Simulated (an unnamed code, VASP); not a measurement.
## Two plane-wave programs on SnO2

The input INCAR:

```
SYSTEM = SnO2
PREC     = Accurate       ! precision mode
ENCUT    = 1340           ! plane-wave cutoff, eV
EDIFF    = 1E-7           ! SCF threshold, eV
ISMEAR   = -1             ! smearing method
SIGMA    = 0.05           ! smearing width, eV
LREAL    = .False.        ! projectors in reciprocal space
LASPH    = .True.         ! aspherical terms in the spheres
NELM     = 120            ! most SCF steps
ALGO     = Normal         ! electronic algorithm
ISIF     = 3              ! what is computed and relaxed
LWAVE    = .False.        ! write WAVECAR
LCHARG   = .False.        ! write CHGCAR
GGA      = PE             ! functional
IBRION   = 2              ! ionic algorithm
NSW      = 60             ! ionic steps
EDIFFG   = -0.01          ! ionic threshold
GGA_COMPAT= .False.      
NELMIN   = 4
```

File KPOINTS:

```
Automatic mesh
0
Gamma
  7 7 3
  0 0 0
```

The input POSCAR:

```
SnO2
1.0
    3.2305756168      0.0000000000      0.0000000000
   -1.6152878084      2.7977605530      0.0000000000
    0.0000000000      0.0000000000     10.7905620000
Sn O
2 4
Direct
    0.0000000000      0.0000000000      0.0000000000
    0.0000000000      0.0000000000      0.5000000000
    0.3333333333      0.6666666667      0.9058620000
    0.3333333333      0.6666666667      0.5941380000
    0.6666666667      0.3333333333      0.0941380000
    0.6666666667      0.3333333333      0.4058620000
```

Contents of input.yaml:

```yaml
crystal:
  lattice:
    - [3.2305756168, 0.0, 0.0]
    - [-1.6152878084, 2.797760553, 0.0]
    - [0.0, 0.0, 10.790562]
  atoms:
    - { symbol: Sn, position: [0.0, 0.0, 0.0] }
    - { symbol: Sn, position: [0.0, 0.0, 0.5] }
    - { symbol: O, position: [0.3333333333, 0.6666666667, 0.905862] }
    - { symbol: O, position: [0.3333333333, 0.6666666667, 0.594138] }
    - { symbol: O, position: [0.6666666667, 0.3333333333, 0.094138] }
    - { symbol: O, position: [0.6666666667, 0.3333333333, 0.405862] }
hamiltonian:
  xc: pbe
  pseudopotentials: { kind: paw }
kpoints:
  mp_grid: { grid: [7, 7, 3] }
scf:
  occupations: { method: fermi_dirac, width: 0.05 }
output:
  forces: true
  stress: true
  eigenvalues: true
  write_density: true
  write_potential: true
  elf: true
  volumetric_format: npy
relax:
  f_tol: 0.01
  max_steps: 40
  cell: { stress_tol: 0.05 }
```

Alike in both runs: task relaxation of cell and atoms; functional PBE; k mesh 7 × 7 × 3; occupations fermi-dirac, width 0.05 eV; no spin polarisation.

|  | VASP | unnamed code |
| --- | --- | --- |
| version | VASP 6.6.1 | unnamed code |
| potentials or method | VASP PAW PBE potentials, release 64 (Sn_d, O_h) | unnamed-code PAW |
| plane-wave cutoff (eV) | 1340 | 420 |
| valence electrons in the cell | 52 | 52 |

|  | VASP | unnamed code | unnamed code less VASP |
| --- | --- | --- | --- |
| gap on the k mesh at the Fermi level, each at its own relaxed structure (eV) | 2.28 | 2.40 | +0.119 |
| relaxed volume (Å³/atom) | 17.09 | 18.07 | +0.984 |
| relaxed length of the cell vector where the two differ most in proportion (Å) | 11.365 | 12.022 | +0.6576 |

One of these differences is far larger than is usual between the two programs; its cause wasn't traced.

Noted on the unnamed code's run: odd divisions of the mesh miss points on the zone boundary, where band edges often lie, so the gap on the mesh can be too wide; the plane-wave basis is chosen anew once the cell has moved, so the energies of steps on either side of that aren't comparable.

Time and hardware:

|  | VASP | unnamed code |
| --- | --- | --- |
| wall time | not given | 79 s |
| run on | 1 core | 2 threads |
| processor | AMD EPYC 7R43 (Zen 3) | Intel Xeon at 2.5 GHz (Skylake/Cascade Lake) |
| launch command | `mpirun -np 1 vasp_std > vasp.out` | `dft run input.yaml --threads 2 --pin off --max-ram 5632MiB --backend cpu --events-out ev --progress --plain --runs-dir out` |

Each run was timed once on a host shared with other jobs, which can slow it. The unnamed code's time covers its whole relaxation, of 23 steps. The unnamed code was a development build. These times show the scale of the cost.
